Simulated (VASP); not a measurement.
Write the native input for VASP 6.6.1 that does the following.

```
Task                   : single point
Functional             : PBE
Potentials or basis    : VASP PAW PBE potentials, release 64 (Ba_sv, Al, O_h)
Cutoff                 : 1340 eV
k mesh                 : 6 × 6 × 2
Occupations            : gaussian, width 0.1 eV
Spin                   : collinear spin, ferromagnetic start
Starting moments       : [0.0, 0.0, 0.0, 1.0] μB
Dipole correction      : no
Further INCAR settings : ALGO = Normal; EDIFF = 1e-06; NBANDS = 26
```

The structure of Ba2AlO lies in POSCAR:

```
Ba2AlO
1.0
    3.4332333200      0.0000000000      0.0000000000
    0.0000000000      3.4332333200      0.0000000000
    0.0000000000      0.0000000000      7.5295059300
Ba Al O
2 1 1
Direct
    0.0000000000      0.0000000000      0.7604988200
    0.0000000000      0.0000000000      0.2395011800
    0.5000000000      0.5000000000      0.0000000000
    0.5000000000      0.5000000000      0.5000000000
```

The cell was generated, and may not be a known phase.

One way to write it, as run:

INCAR

```
  PREC = Accurate
  ENCUT = 1340
  EDIFF = 1E-6
  ISMEAR = 0
  SIGMA = 0.1
  LREAL = F
  LASPH = T
  NELM = 200
  ALGO = Normal
  ISIF = 2
  LWAVE = F
  LCHARG = F
  ISPIN = 2
  MAGMOM = 0 0 0 1
  LORBIT = 11
  GGA = PE
  NBANDS = 26
  GGA_COMPAT = F
```

KPOINTS

```
regular mesh
0
Gamma
  6 6 2
```

Potentials or basis: VASP PAW PBE potentials, release 64 (Ba_sv, Al, O_h).

Launch:

```console
$ cat potpaw_PBE.64/Ba_sv/POTCAR potpaw_PBE.64/Al/POTCAR potpaw_PBE.64/O_h/POTCAR > POTCAR
$ mpirun -np 1 vasp_std > vasp.out
```

Results of the run:

```
Pressure                                              : 14.4 GPa
Largest force                                         : 4.395 eV/Å
Net moment                                            : 0.00 μB per cell
Valence electrons inside the program's atomic spheres : Ba 8.17; Al 0.92; O 3.27
```

Caveat: the k points lie up to 0.42 Å⁻¹ apart; forces of over 1 eV/Å act on the atoms, so gaps and moduli don't describe the material at rest.

It took 6 min on 1 thread of Intel(R) Xeon(R) Platinum 8259CL CPU @ 2.50GHz (Skylake/Cascade Lake), with other jobs on the host, peak memory 0.69 GiB.
